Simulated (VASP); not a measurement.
# Ti2W3 (Fmmm) in VASP: single point with PBE

Aim: the single point of Ti2W3 with PBE.

Everything below comes from runs of VASP 6.6.1. Logs are shortened: lines on timing, memory, paths and dates and some standing lists are left out, and cuts for length are marked.

### Step 1. The cell of the first run

Symmetry: Fmmm, No. 69, orthorhombic system. Conventional cell: a = 3.173 Å, b = 4.549 Å, c = 22.800 Å, α = 90.00°, β = 90.00°, γ = 90.00°. Ti (site symmetry mm2) has 4 W at 2.74 to 3.18 Å and 10 Ti at 2.77 to 3.37 Å within 3.6 Å. W (site symmetry mmm) has 14 W at 2.73 to 3.18 Å within 3.6 Å. W (site symmetry mm2) has 10 W at 2.73 to 3.18 Å and 4 Ti at 2.74 to 3.18 Å within 3.6 Å.

### Step 2. Single point, PBE

Input file INCAR:

```
PREC = Accurate
ENCUT = 550
EDIFF = 1E-6
ISMEAR = 0
SIGMA = 0.1
LREAL = False
LASPH = True
NELM = 120
ALGO = Normal
ISIF = 2
LWAVE = False
LCHARG = False
GGA = PE
NBANDS = 41
GGA_COMPAT = False
KPAR = 8
```

Input file KPOINTS:

```
Automatic mesh
0
Gamma
  6 6 6
```

Input file POSCAR:

```
Ti2W3
1.0
    0.0000000000      2.2742908000     11.3997811000
    1.5862529000      0.0000000000     11.3997811000
    1.5862529000      2.2742908000      0.0000000000
Ti W
2 3
Direct
    0.1954580000      0.1954580000      0.8045420000
    0.8045420000      0.8045420000      0.1954580000
    0.0000000000      0.0000000000      0.0000000000
    0.5976670000      0.5976670000      0.4023330000
    0.4023330000      0.4023330000      0.5976670000
```

Potentials or basis: VASP PAW PBE potentials, release 64 (Ti_sv, W_sv).

Run with:

```
$ cat potpaw_PBE.64/Ti_sv/POTCAR potpaw_PBE.64/W_sv/POTCAR > POTCAR
$ mpirun -np 8 vasp_std > vasp.out
```

OUTCAR:

```text
PREC = Accurate
   ENCUT = 550
   EDIFF = 1E-6
   ISMEAR = 0
   LREAL = False
   LASPH = True
   NELM = 120
   ISIF = 2
   GGA = PE

 ion  position               nearest neighbor table
   1  0.195  0.195  0.805-   4 2.74   4 2.74   4 3.18   4 3.18
   2  0.805  0.805  0.195-   5 2.74   5 2.74   5 3.18   5 3.18
   3  0.000  0.000  0.000-   4 2.73   4 2.73   5 2.73   5 2.73   5 3.18   4 3.18   4 3.18   5 3.18

   4  0.598  0.598  0.402-   3 2.73   3 2.73   1 2.74   1 2.74   3 3.18   3 3.18   1 3.18   1 3.18

   5  0.402  0.402  0.598-   3 2.73   3 2.73   2 2.74   2 2.74   3 3.18   3 3.18   2 3.18   2 3.18

  LATTYP: Found a face centered orthorhombic cell.
 ALAT       =     3.1725058000
 B/A-ratio  =     1.4337504442
 C/A-ratio  =     7.1866100922

  Lattice vectors:

 A1 = (   0.0000000000,   2.2742908000,  11.3997811000)
 A2 = (   1.5862529000,   0.0000000000,  11.3997811000)
 A3 = (   1.5862529000,   2.2742908000,   0.0000000000)

Analysis of symmetry for initial positions (statically):
=====================================================================
 Subroutine PRICEL returns:
 Original cell was already a primitive cell.

 Routine SETGRP: Setting up the symmetry group for a
 face centered orthorhombic supercell.

 Subroutine GETGRP returns: Found  8 space group operations
 (whereof  8 operations were pure point group operations)
 out of a pool of  8 trial point group operations.

The static configuration has the point symmetry D_2h.

Analysis of symmetry for dynamics (positions and initial velocities):
=====================================================================
 Subroutine PRICEL returns:
 Original cell was already a primitive cell.

 Routine SETGRP: Setting up the symmetry group for a
 face centered orthorhombic supercell.

 Subroutine GETGRP returns: Found  8 space group operations
 (whereof  8 operations were pure point group operations)
 out of a pool of  8 trial point group operations.

The dynamic configuration has the point symmetry D_2h.

 Subroutine INISYM returns: Found  8 space group operations
 (whereof  8 operations are pure point group operations),
 and found     1 'primitive' translations

----------------------------------------------------------------------------------------

                                     Primitive cell

  volume of cell :      82.2517

  direct lattice vectors                    reciprocal lattice vectors
     0.000000000  2.274290800 11.399781100    -0.315208250  0.219848755  0.043860491
     1.586252900  0.000000000 11.399781100     0.315208250 -0.219848755  0.043860491
     1.586252900  2.274290800  0.000000000     0.315208250  0.219848755 -0.043860491

  length of vectors
    11.624431503 11.509613694  2.772831929     0.386798989  0.386798989  0.386798989

  position of ions in fractional coordinates (direct lattice)
     0.195458000  0.195458000  0.804542000
     0.804542000  0.804542000  0.195458000
     0.000000000  0.000000000  0.000000000
     0.597667000  0.597667000  0.402333000
     0.402333000  0.402333000  0.597667000

  ion indices of the primitive-cell ions
   primitive index   ion index
                 1           1
                 2           2
                 3           3
                 4           4
                 5           5

----------------------------------------------------------------------------------------

 KPOINTS: Automatic mesh

Automatic generation of k-mesh.
 Grid dimensions read from file:
 generate k-points for:    6    6    6

 Generating k-lattice:

  Cartesian coordinates                     Fractional coordinates (reciprocal lattice)
    -0.052534708  0.036641459  0.007310082     0.166666667 -0.000000000 -0.000000000
     0.052534708 -0.036641459  0.007310082     0.000000000  0.166666667  0.000000000
     0.052534708  0.036641459 -0.007310082     0.000000000  0.000000000  0.166666667

  Length of vectors
     0.064466498  0.064466498  0.064466498

  Shift w.r.t. Gamma in fractional coordinates (k-lattice)
     0.000000000  0.000000000  0.000000000

 Subroutine IBZKPT returns following result:
 ===========================================

 Found     46 irreducible k-points:

 Following reciprocal coordinates:
            Coordinates               Weight
  0.000000  0.000000  0.000000      1.000000
  0.166667  0.000000  0.000000      8.000000
  0.333333  0.000000  0.000000      8.000000
  0.500000  0.000000  0.000000      4.000000
  0.166667  0.166667  0.000000      2.000000
  0.333333  0.166667  0.000000      8.000000
[... 16 lines left out ...]
 -0.166667  0.166667  0.166667      8.000000
  0.500000  0.333333  0.166667      4.000000
 [... further k-points ...]
   k-points           NKPTS =     46   k-points in BZ     NKDIM =     46   number of bands    NBANDS=     41
   number of dos      NEDOS =    301   number of ions     NIONS =      5
   total plane-waves  NPLWV = 194400
   dimension x,y,z NGX =    90 NGY =   90 NGZ =   24
   dimension x,y,z NGXF=   180 NGYF=  180 NGZF=   48
   ions per type =               2   3
   NGX,Y,Z   is equivalent  to a cutoff of  12.87, 13.00, 14.39 a.u.
   NGXF,Y,Z  is equivalent  to a cutoff of  25.74, 26.00, 28.78 a.u.
 SYSTEM =  unknown system
   PREC   = accura    normal or accurate (medium, high low for compatibility)
   ISTART =      0    job   : 0-new  1-cont  2-samecut
   ICHARG =      2    charge: 1-file 2-atom 10-const
   ISPIN  =      1    spin polarized calculation?
   LNONCOLLINEAR =      F non collinear calculations
   LSORBIT =      F    spin-orbit coupling
   LASPH  =      T    aspherical Exc in radial PAW
   ENCUT  =  550.0 eV  40.42 Ry    6.36 a.u.  22.23 22.01  5.30*2*pi/ulx,y,z
   NELM   =    120;   NELMIN=  2; NELMDL= -5     # of ELM steps
   EDIFF  = 0.1E-05   stopping-criterion for ELM
   LREAL  =      F    real-space projection
   EDIFFG = 0.1E-04   stopping-criterion for IOM
   NSW    =      0    number of steps for IOM
   IBRION =     -1    ionic relax: 0-MD 1-quasi-New 2-CG
   NFREE  =      0    steps in history (QN), initial steepest desc. (CG)
   ISIF   =      2    stress and relaxation
   ISYM   =      2    0-nonsym 1-usesym 2-fastsym
   POTIM  = 0.5000    time-step for ionic-motion
   TEBEG  =    0.0;   TEEND  =   0.0 temperature during run
   PSTRESS=    0.0 pullay stress
   NELECT =      66.0000    total number of electrons
   NUPDOWN=      -1.0000    fix difference up-down
   EMIN   =  10.00;   EMAX   =-10.00  energy-range for DOS
   EFERMI =   0.00;   METHOD = LEGACY
   ISMEAR =     0;   SIGMA  =   0.10  broadening in eV -4-tet -1-fermi 0-gaus
   EFERMI_NEDOS =   21; number of points for ismear=-14 and -15
   IALGO  =     38    algorithm
   IMIX   =      4    mixing-type and parameters
     AMIX     =   0.40;   BMIX     =  1.00
     AMIX_MAG =   1.60;   BMIX_MAG =  1.00
  volume/ion in A,a.u.               =      16.45       111.01
  Fermi-wavevector in a.u.,A,eV,Ry     =   1.521275  2.874794 31.487674  2.314279
  Thomas-Fermi vector in A             =   2.630012
   LORBIT       =      0    0 simple, 1 ext, 2 COOP (PROOUT), +10 PAW based schemes
   GGA     = PE    functional components
   LHFCALC =     F    Hartree Fock is set to
   AEXX    =    0.0000 exact exchange contribution
   IVDW    =     0    specifies the selected vdW correction
   LEPSILON=     F    determine dielectric tensor
   LRPA    =     F    only Hartree local field effects (RPA)
 non-spin polarized calculation
 Gauss-broadening in eV      SIGMA  =   0.10
  energy-cutoff  :      550.00
  volume of cell :       82.25
 maximum number of plane-waves:      2432
 NGX is ok and might be reduce to    90

 number of electron      65.9999995 magnetization

 Free energy of the ion-electron system (eV)
  ---------------------------------------------------
  ext. energy  EPLUGINS =         0.00000000
  ---------------------------------------------------
  free energy    TOTEN  =       -54.54798723 eV

  energy without entropy =      -54.51423985  energy(sigma->0) =      -54.53111354

 E-fermi :   9.6828     XC(G=0): -12.7520

 val. band max:        9.6825675087   @ k =  -0.3333   0.5000   0.1667
 cond. band min:       9.7072010164   @ k =  -0.1667   0.3333   0.1667
 fundamental gap:      0.0246335077
 Fermi energy:         9.6827738012

 k-point     1 :       0.0000    0.0000    0.0000
  band No.  band energies     occupation
      1     -64.0841      2.00000
      2     -63.8465      2.00000
      3     -63.8365      2.00000
      4     -46.7803      2.00000
      5     -46.7403      2.00000
      6     -28.6899      2.00000
[... 33 lines left out ...]
     40      11.7898      0.00000
     41      12.2808      0.00000

 k-point     2 :       0.1667    0.0000    0.0000
  band No.  band energies     occupation
      1     -64.0671      2.00000
      2     -63.8318      2.00000
      3     -63.8242      2.00000
      4     -46.7569      2.00000
      5     -46.7222      2.00000
      6     -28.6309      2.00000
[... 33 lines left out ...]
     40      12.0286      0.00000
     41      12.0811      0.00000

 k-point     3 :       0.3333    0.0000    0.0000
  band No.  band energies     occupation
      1     -64.0327      2.00000
      2     -63.8023      2.00000
      3     -63.7996      2.00000
      4     -46.7079      2.00000
      5     -46.6877      2.00000
      6     -28.6330      2.00000
[... 33 lines left out ...]
     40      12.5718      0.00000
     41      12.6858      0.00000

 k-point     4 :       0.5000    0.0000    0.0000
  band No.  band energies     occupation
      1     -64.0153      2.00000
      2     -63.7874      2.00000
      3     -63.7874      2.00000
      4     -46.6767      2.00000
      5     -46.6767      2.00000
      6     -28.8188      2.00000
[... 825 lines left out ...]
     40      12.6282      0.00000
     41      12.9917      0.00000

 k-point    23 :      -0.1667    0.1667    0.1667
  band No.  band energies     occupation
      1     -64.0154      2.00000
      2     -63.7874      2.00000
      3     -63.7873      2.00000
      4     -46.6797      2.00000
      5     -46.6740      2.00000
      6     -28.6510      2.00000
[... 33 lines left out ...]
     40      12.8320      0.00000
     41      13.0162      0.00000

 k-point    24 :       0.5000    0.3333    0.1667
  band No.  band energies     occupation
      1     -64.0579      2.00000
      2     -63.8214      2.00000
      3     -63.8124      2.00000
      4     -46.7444      2.00000
      5     -46.7076      2.00000
      6     -28.6208      2.00000
[... 33 lines left out ...]
     40      11.1108      0.00000
     41      11.3989      0.00000

 [... further k-points ...]

------------------------ aborting loop because EDIFF is reached ----------------------------------------

  FORCE on cell =-STRESS in cart. coord.  units (eV):
  Direction    XX          YY          ZZ          XY          YZ          ZX
  --------------------------------------------------------------------------------------
  -------------------------------------------------------------------------------------
  Total        0.7901576     -0.0969979     -0.1246339     -0.0000000      0.0000000      0.0000000
  in kB       15.3914447     -1.8894170     -2.4277377     -0.0000000      0.0000000      0.0000000
  external PRESSURE =       3.6914300 kB  Pullay stress =       0.0000000 kB

 VOLUME and BASIS-vectors are now :
 -----------------------------------------------------------------------------
  energy-cutoff  :      550.00
  volume of cell :       82.25
      direct lattice vectors                 reciprocal lattice vectors
     0.000000000  2.274290800 11.399781100    -0.315208250  0.219848755  0.043860491
     1.586252900  0.000000000 11.399781100     0.315208250 -0.219848755  0.043860491
     1.586252900  2.274290800  0.000000000     0.315208250  0.219848755 -0.043860491

 POSITION                                       TOTAL-FORCE (eV/Angst)
 -----------------------------------------------------------------------------------
      1.58625      2.27429      4.45636        -0.000000      0.000000     -0.123110
      1.58625      2.27429     18.34321        -0.000000      0.000000      0.123110
      0.00000      0.00000      0.00000         0.000000      0.000000      0.000000
      1.58625      2.27429     13.62655        -0.000000      0.000000      0.125210
      1.58625      2.27429      9.17302        -0.000000      0.000000     -0.125210
 -----------------------------------------------------------------------------------
    total drift:                               -0.000000      0.000000      0.000000

  FREE ENERGIE OF THE ION-ELECTRON SYSTEM (eV)
  ---------------------------------------------------
  free  energy   TOTEN  =       -54.5479872295 eV

  energy  without entropy=      -54.5142398521  energy(sigma->0) =      -54.53111354
```

Wall time 4.2 min (8 MPI ranks of AMD EPYC 7R43 (Zen 3), shared host); peak memory 0.48 GiB.

Results:

```
Free energy            : -54.5480 eV
Pressure               : 0.4 GPa
Largest force          : 0.125 eV/Å
Band gap on the k mesh : zero (bands 33 and 34 overlap by 1.82 eV)
```

Forces in eV/Å, atoms in the order of the input:
```
Ti   0.000  0.000 -0.123
Ti   0.000  0.000  0.123
W    0.000  0.000  0.000
W    0.000  0.000  0.125
W    0.000  0.000 -0.125
```

Caveat: the k points lie up to 0.41 Å⁻¹ apart, too coarse for converged energies and pressures of a metal; spin-orbit coupling is left out, which moves the levels of the heavy elements.

The gap in the log of VASP goes by the Fermi energy; the results here count the filled bands.